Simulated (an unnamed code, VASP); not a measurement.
## Two plane-wave programs on Al

The input INCAR:

```
SYSTEM = Al
  PREC = Accurate
  ENCUT = 520
  EDIFF = 1E-6
  ISMEAR = 0
  SIGMA = 0.6
  LREAL = .False.
  LASPH = .True.
  NELM = 60
  ALGO = Normal
  ISIF = 2
  LWAVE = .False.
  LCHARG = .True.
  LELF = .True.
  LVHAR = .True.
  NBANDS = 8
```

Contents of KPOINTS:

```
regular mesh
0
Gamma
  14 14 14
  0 0 0
```

File POSCAR:

```
Al
1.0
    0.0000000000      1.9916090303      1.9916090303
    1.9916090303      0.0000000000      1.9916090303
    1.9916090303      1.9916090303      0.0000000000
Al
1
Direct
    0.0000000000      0.0000000000      0.0000000000
```

Input for the unnamed code:

```yaml
crystal:
  lattice:
    - [0.0, 1.9916090303, 1.9916090303]
    - [1.9916090303, 0.0, 1.9916090303]
    - [1.9916090303, 1.9916090303, 0.0]
  atoms:
    - { symbol: Al, position: [0.0, 0.0, 0.0] }
hamiltonian:
  xc: lda
  pseudopotentials:
    kind: paw
    paw:
      Al: "pseudopotentials/Al.paw"
basis:
  ecutwfc: 420
  fft_grid_basis: typed
kpoints:
  mp_grid: { grid: [14, 14, 14], shift: [0, 0, 0] }
magnetization:
  spin_polarized: false
scf:
  occupations: { method: gaussian, width: 0.6 }
  lower_state_search: "off"
output:
  stress: true
  write_density: true
  write_potential: true
  elf: true
  volumetric_format: npy
```

Alike in both runs: task single point; functional LDA; k mesh 14 × 14 × 14; occupations gaussian, width 0.6 eV; no spin polarisation.

|  | VASP | unnamed code |
| --- | --- | --- |
| version | VASP 6.6.1 | unnamed code |
| potentials or method | VASP PAW LDA potentials, release 64 (Al), cutoff 520 eV | plane waves (420 eV) with PAW, scalar-relativistic |
| valence electrons in the cell | 3 | 3 |

|  | VASP | unnamed code | unnamed code less VASP |
| --- | --- | --- | --- |
| pressure (GPa) | 0.4 | 0.3 | -0.08 |

LDA's correlation is that of Perdew and Zunger in VASP and of Perdew and Wang (1992) in the unnamed code.

Cost of the runs:

- unnamed code: 0.67 s of wall time on 2 threads of an Arm Neoverse V1, started by `dft run input.yaml --threads 2 --pin off --max-ram 5120MiB --backend cpu --events-out ev --progress --plain --runs-dir out`.

Each run was timed once on a host shared with other jobs, which can slow it. A run may also have computed things that aren't shown. The unnamed code was a development build. These times show the scale of the cost.
